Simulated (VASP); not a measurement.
# Pb (Im-3m) in VASP: notebook

Pb is run at these levels: PBEsol; tasks: single point, relaxation of cell and atoms.

Everything below comes from runs of VASP 6.6.1. Logs are shortened: lines on timing, memory, paths and dates and some standing lists are left out, and cuts for length are marked.

## (1) The cell of the first run

The structure is cubic, space group Im-3m (No. 229). The conventional cell has a = 3.014 Å, b = 3.014 Å, c = 3.014 Å, α = 90.00°, β = 90.00°, γ = 90.00°. Pb (site symmetry m-3m) has 14 Pb at 2.61 to 3.01 Å within 3.4 Å.

This isn't the form of Pb at room conditions, which is fcc.

## (2) Single point, PBEsol

Contents of INCAR:

```
SYSTEM = Pb
ALGO = Normal
EDIFF = 1E-7
ENCUT = 520
GGA = PS
ISIF = 2
ISMEAR = 0
LASPH = .True.
LCHARG = .True.
LELF = .True.
LREAL = .False.
LVHAR = .True.
LWAVE = .False.
NBANDS = 13
NELM = 60
PREC = Accurate
SIGMA = 0.1
```

Contents of KPOINTS:

```
k-points
0
Gamma
  8 8 8
  0 0 0
```

Contents of POSCAR:

```
Pb
1.0
   -1.5071828596      1.5071828596      1.5071828596
    1.5071828596     -1.5071828596      1.5071828596
    1.5071828596      1.5071828596     -1.5071828596
Pb
1
Direct
    0.0000000000      0.0000000000      0.0000000000
```

Potentials or basis: VASP PAW PBE potentials, release 64 (Pb_d).

The run is started by

```sh
> cat potpaw_PBE.64/Pb_d/POTCAR > POTCAR
> mpirun -np 1 vasp_std > vasp.out
```

OUTCAR:

```text
SYSTEM = Pb
   EDIFF = 1E-7
   ENCUT = 520
   GGA = PS
   ISIF = 2
   ISMEAR = 0
   LASPH = .True.
   LREAL = .False.
   NELM = 60
   PREC = Accurate

 ion  position               nearest neighbor table
   1  0.000  0.000  0.000-

  LATTYP: Found a body centered cubic cell.
 ALAT       =     3.0143657192

  Lattice vectors:

 A1 = (  -1.5071828596,   1.5071828596,   1.5071828596)
 A2 = (   1.5071828596,  -1.5071828596,   1.5071828596)
 A3 = (   1.5071828596,   1.5071828596,  -1.5071828596)

Analysis of symmetry for initial positions (statically):
=====================================================================
 Subroutine PRICEL returns:
 Original cell was already a primitive cell.

 Routine SETGRP: Setting up the symmetry group for a
 body centered cubic supercell.

 Subroutine GETGRP returns: Found 48 space group operations
 (whereof 48 operations were pure point group operations)
 out of a pool of 48 trial point group operations.

The static configuration has the point symmetry O_h .

Analysis of symmetry for dynamics (positions and initial velocities):
=====================================================================
 Subroutine PRICEL returns:
 Original cell was already a primitive cell.

 Routine SETGRP: Setting up the symmetry group for a
 body centered cubic supercell.

 Subroutine GETGRP returns: Found 48 space group operations
 (whereof 48 operations were pure point group operations)
 out of a pool of 48 trial point group operations.

The dynamic configuration has the point symmetry O_h .

 Subroutine INISYM returns: Found 48 space group operations
 (whereof 48 operations are pure point group operations),
 and found     1 'primitive' translations

----------------------------------------------------------------------------------------

                                     Primitive cell

  volume of cell :      13.6949

  direct lattice vectors                    reciprocal lattice vectors
    -1.507182860  1.507182860  1.507182860     0.000000000  0.331744749  0.331744749
     1.507182860 -1.507182860  1.507182860     0.331744749  0.000000000  0.331744749
     1.507182860  1.507182860 -1.507182860     0.331744749  0.331744749  0.000000000

  length of vectors
     2.610517289  2.610517289  2.610517289     0.469157924  0.469157924  0.469157924

  position of ions in fractional coordinates (direct lattice)
     0.000000000  0.000000000  0.000000000

  ion indices of the primitive-cell ions
   primitive index   ion index
                 1           1

----------------------------------------------------------------------------------------

 KPOINTS: k-points

Automatic generation of k-mesh.
 Grid dimensions read from file:
 generate k-points for:    8    8    8

 Generating k-lattice:

  Cartesian coordinates                     Fractional coordinates (reciprocal lattice)
     0.000000000  0.041468094  0.041468094     0.125000000  0.000000000  0.000000000
     0.041468094  0.000000000  0.041468094     0.000000000  0.125000000  0.000000000
     0.041468094  0.041468094  0.000000000     0.000000000  0.000000000  0.125000000

  Length of vectors
     0.058644740  0.058644740  0.058644740

  Shift w.r.t. Gamma in fractional coordinates (k-lattice)
     0.000000000  0.000000000  0.000000000

 Subroutine IBZKPT returns following result:
 ===========================================

 Found     29 irreducible k-points:

 Following reciprocal coordinates:
            Coordinates               Weight
  0.000000  0.000000  0.000000      1.000000
  0.125000  0.000000  0.000000     12.000000
  0.250000  0.000000  0.000000     12.000000
  0.375000  0.000000  0.000000     12.000000
  0.500000  0.000000  0.000000      6.000000
  0.125000  0.125000  0.000000     24.000000
[... 16 lines left out ...]
 -0.250000  0.250000  0.250000      6.000000
 -0.375000  0.375000  0.250000     24.000000
 [... further k-points ...]
   k-points           NKPTS =     29   k-points in BZ     NKDIM =     29   number of bands    NBANDS=     13
   number of dos      NEDOS =    301   number of ions     NIONS =      1
   total plane-waves  NPLWV =   8000
   dimension x,y,z NGX =    20 NGY =   20 NGZ =   20
   dimension x,y,z NGXF=    40 NGYF=   40 NGZF=   40
   ions per type =               1
   NGX,Y,Z   is equivalent  to a cutoff of  12.74, 12.74, 12.74 a.u.
   NGXF,Y,Z  is equivalent  to a cutoff of  25.47, 25.47, 25.47 a.u.
 SYSTEM =  Pb
   PREC   = accura    normal or accurate (medium, high low for compatibility)
   ISTART =      0    job   : 0-new  1-cont  2-samecut
   ICHARG =      2    charge: 1-file 2-atom 10-const
   ISPIN  =      1    spin polarized calculation?
   LNONCOLLINEAR =      F non collinear calculations
   LSORBIT =      F    spin-orbit coupling
   LASPH  =      T    aspherical Exc in radial PAW
   ENCUT  =  520.0 eV  38.22 Ry    6.18 a.u.   4.85  4.85  4.85*2*pi/ulx,y,z
   NELM   =     60;   NELMIN=  2; NELMDL= -5     # of ELM steps
   EDIFF  = 0.1E-06   stopping-criterion for ELM
   LREAL  =      F    real-space projection
   EDIFFG = 0.1E-05   stopping-criterion for IOM
   NSW    =      0    number of steps for IOM
   IBRION =     -1    ionic relax: 0-MD 1-quasi-New 2-CG
   NFREE  =      0    steps in history (QN), initial steepest desc. (CG)
   ISIF   =      2    stress and relaxation
   ISYM   =      2    0-nonsym 1-usesym 2-fastsym
   POTIM  = 0.5000    time-step for ionic-motion
   TEBEG  =    0.0;   TEEND  =   0.0 temperature during run
   PSTRESS=    0.0 pullay stress
   NELECT =      14.0000    total number of electrons
   NUPDOWN=      -1.0000    fix difference up-down
   EMIN   =  10.00;   EMAX   =-10.00  energy-range for DOS
   EFERMI =   0.00;   METHOD = LEGACY
   ISMEAR =     0;   SIGMA  =   0.10  broadening in eV -4-tet -1-fermi 0-gaus
   EFERMI_NEDOS =   21; number of points for ismear=-14 and -15
   IALGO  =     38    algorithm
   IMIX   =      4    mixing-type and parameters
     AMIX     =   0.40;   BMIX     =  1.00
     AMIX_MAG =   1.60;   BMIX_MAG =  1.00
  volume/ion in A,a.u.               =      13.69        92.42
  Fermi-wavevector in a.u.,A,eV,Ry     =   1.649168  3.116476 37.004515  2.719755
  Thomas-Fermi vector in A             =   2.738334
   LORBIT       =      0    0 simple, 1 ext, 2 COOP (PROOUT), +10 PAW based schemes
   GGA     = PS    functional components
   LHFCALC =     F    Hartree Fock is set to
   AEXX    =    0.0000 exact exchange contribution
   IVDW    =     0    specifies the selected vdW correction
   LEPSILON=     F    determine dielectric tensor
   LRPA    =     F    only Hartree local field effects (RPA)
 non-spin polarized calculation
 Gauss-broadening in eV      SIGMA  =   0.10
  energy-cutoff  :      520.00
  volume of cell :       13.69
 maximum number of plane-waves:       378
   NGX =  9   NGY =  9   NGZ =  9

 number of electron      13.9999996 magnetization

 Free energy of the ion-electron system (eV)
  ---------------------------------------------------
  ext. energy  EPLUGINS =         0.00000000
  ---------------------------------------------------
  free energy    TOTEN  =         2.02671178 eV

  energy without entropy =        2.03375047  energy(sigma->0) =        2.03023112

 E-fermi :  21.4516     XC(G=0): -14.7956

 val. band max:       21.4492463900   @ k =   0.5000   0.5000   0.5000
 cond. band min:      21.5446051575   @ k =  -0.3750   0.5000   0.1250
 fundamental gap:      0.0953587675
 Fermi energy:        21.4515730419

 k-point     1 :       0.0000    0.0000    0.0000
  band No.  band energies     occupation
      1       0.1574      2.00000
      2       0.8913      2.00000
      3       0.8913      2.00000
      4       0.8913      2.00000
      5       2.5612      2.00000
      6       2.5612      2.00000
      7      31.0455      0.00000
      8      31.0455      0.00000
      9      31.0455      0.00000
     10      38.7603      0.00000
     11      38.7603      0.00000
     12      38.7603      0.00000
     13      40.3631      0.00000

 k-point     2 :       0.1250    0.0000    0.0000
  band No.  band energies     occupation
      1       0.5816      2.00000
      2       0.7667      2.00000
      3       1.1652      2.00000
      4       1.2499      2.00000
      5       2.4393      2.00000
      6       2.5668      2.00000
      7      29.9920      0.00000
      8      30.8909      0.00000
      9      31.6746      0.00000
     10      34.9684      0.00000
     11      35.9458      0.00000
     12      36.2933      0.00000
     13      41.7091      0.00000

 k-point     3 :       0.2500    0.0000    0.0000
  band No.  band energies     occupation
      1       0.3855      2.00000
      2       0.4761      2.00000
      3       2.1889      2.00000
      4       2.2992      2.00000
      5       2.5889      2.00000
      6       3.3501      2.00000
      7      24.5255      0.00000
      8      29.0129      0.00000
      9      31.9967      0.00000
     10      33.2472      0.00000
     11      34.2043      0.00000
     12      36.7311      0.00000
     13      40.9503      0.00000

 k-point     4 :       0.3750    0.0000    0.0000
  band No.  band energies     occupation
      1      -0.0503      2.00000
      2       0.1982      2.00000
      3       2.3892      2.00000
      4       2.6233      2.00000
      5       3.2628      2.00000
      6       6.9793      2.00000
      7      18.0131      2.00000
      8      27.0031      0.00000
      9      28.5032      0.00000
     10      34.8738      0.00000
     11      34.9600      0.00000
     12      38.9543      0.00000
     13      40.3949      0.00000

 k-point     5 :       0.5000    0.0000    0.0000
  band No.  band energies     occupation
      1      -0.2494      2.00000
      2       0.0867      2.00000
      3       2.4535      2.00000
      4       2.6415      2.00000
      5       3.7608      2.00000
      6      11.0392      2.00000
      7      12.9402      2.00000
      8      26.2550      0.00000
      9      27.1515      0.00000
     10      35.4789      0.00000
     11      35.5475      0.00000
     12      37.9650      0.00000
     13      44.2847      0.00000

 k-point     6 :       0.1250    0.1250    0.0000
  band No.  band energies     occupation
      1       0.5485      2.00000
      2       0.8446      2.00000
      3       1.3202      2.00000
      4       2.2686      2.00000
      5       2.4627      2.00000
      6       2.9972      2.00000
      7      27.7309      0.00000
      8      28.1026      0.00000
      9      31.4120      0.00000
     10      32.3574      0.00000
     11      35.8298      0.00000
     12      37.5215      0.00000
     13      42.8333      0.00000

 k-point     7 :       0.2500    0.1250    0.0000
  band No.  band energies     occupation
      1       0.2581      2.00000
      2       0.5436      2.00000
      3       2.1691      2.00000
      4       2.2699      2.00000
      5       2.7083      2.00000
      6       5.8365      2.00000
      7      21.4172      1.37351
      8      25.8216      0.00000
      9      28.7812      0.00000
     10      33.7112      0.00000
     11      37.3601      0.00000
     12      38.0985      0.00000
     13      42.2932      0.00000
[... 193 lines left out ...]
 k-point    20 :      -0.3750    0.5000    0.1250
  band No.  band energies     occupation
      1       0.4218      2.00000
      2       0.8262      2.00000
      3       1.4950      2.00000
      4       2.2975      2.00000
      5       3.3379      2.00000
      6      11.2939      2.00000
      7      16.4308      2.00000
      8      21.5446      0.18828
      9      28.9289      0.00000
     10      32.9338      0.00000
     11      35.7169      0.00000
     12      38.7907      0.00000
     13      41.5846      0.00000

 k-point    21 :      -0.3750   -0.3750    0.1250
  band No.  band energies     occupation
      1       0.6447      2.00000
      2       0.9714      2.00000
      3       0.9714      2.00000
      4       2.9339      2.00000
      5       2.9339      2.00000
      6      14.4538      2.00000
      7      16.6625      2.00000
      8      16.6625      2.00000
      9      31.7487      0.00000
     10      32.5410      0.00000
     11      32.5410      0.00000
     12      38.2630      0.00000
     13      43.3281      0.00000

 k-point    22 :       0.2500    0.2500    0.2500
  band No.  band energies     occupation
      1       1.0107      2.00000
      2       1.0107      2.00000
      3       1.0107      2.00000
      4       2.6688      2.00000
      5       2.6688      2.00000
      6      13.9608      2.00000
      7      18.4469      2.00000
      8      18.4469      2.00000
      9      18.4469      2.00000
     10      42.7957      0.00000
     11      42.8012      0.00000
     12      42.8182      0.00000
     13      42.8408      0.00000

 k-point    23 :      -0.2500    0.2500    0.2500
  band No.  band energies     occupation
      1       1.0771      2.00000
      2       1.4652      2.00000
      3       1.6340      2.00000
      4       1.6340      2.00000
      5       2.1080      2.00000
      6       6.3466      2.00000
      7      25.8211      0.00000
      8      26.2974      0.00000
      9      26.2974      0.00000
     10      28.3227      0.00000
     11      39.5255      0.00000
     12      39.5255      0.00000
     13      41.2602      0.00000

 k-point    24 :      -0.3750    0.3750    0.2500
  band No.  band energies     occupation
      1       0.5403      2.00000
      2       1.0257      2.00000
      3       1.6239      2.00000
      4       2.1290      2.00000
      5       3.0751      2.00000
      6       9.6906      2.00000
      7      20.0831      2.00000
      8      23.6390      0.00000
      9      26.3175      0.00000
     10      29.6903      0.00000
     11      36.9629      0.00000
     12      39.5756      0.00000
     13      41.1046      0.00000

 [... further k-points ...]
[... 5 lines left out ...]
  --------------------------------------------------------------------------------------
  -------------------------------------------------------------------------------------
  Total       21.7953455     21.7953455     21.7953455      0.0000000      0.0000000     -0.0000000
  in kB     2549.8610160   2549.8610160   2549.8610160      0.0000000      0.0000000     -0.0000000
  external PRESSURE =    2549.8610160 kB  Pullay stress =       0.0000000 kB

 VOLUME and BASIS-vectors are now :
 -----------------------------------------------------------------------------
  energy-cutoff  :      520.00
  volume of cell :       13.69
      direct lattice vectors                 reciprocal lattice vectors
    -1.507182860  1.507182860  1.507182860     0.000000000  0.331744749  0.331744749
     1.507182860 -1.507182860  1.507182860     0.331744749  0.000000000  0.331744749
     1.507182860  1.507182860 -1.507182860     0.331744749  0.331744749  0.000000000

 POSITION                                       TOTAL-FORCE (eV/Angst)
 -----------------------------------------------------------------------------------
      0.00000      0.00000      0.00000         0.000000     -0.000000     -0.000000
 -----------------------------------------------------------------------------------
    total drift:                                0.000000     -0.000000      0.000000

  FREE ENERGIE OF THE ION-ELECTRON SYSTEM (eV)
  ---------------------------------------------------
  free  energy   TOTEN  =         2.0267117768 eV

  energy  without entropy=        2.0337504704  energy(sigma->0) =        2.03023112
```

It took 5.1 s on 1 thread of Intel Xeon 8259CL, shared host; peak memory 0.13 GiB.

Results:

```yaml
Free_energy: 2.0267 eV
Pressure: 255.0 GPa
Band_gap_on_the_k_mesh: zero (bands 7 and 8 overlap by 14.38 eV)
```

Caveat: the k points lie up to 0.37 Å⁻¹ apart, too coarse for converged energies and pressures of a metal; the PAW data sets were made with another functional, which shifts forces and pressure a little; spin-orbit coupling is left out, which moves the levels of the heavy elements.

[end of part 1 of 2]
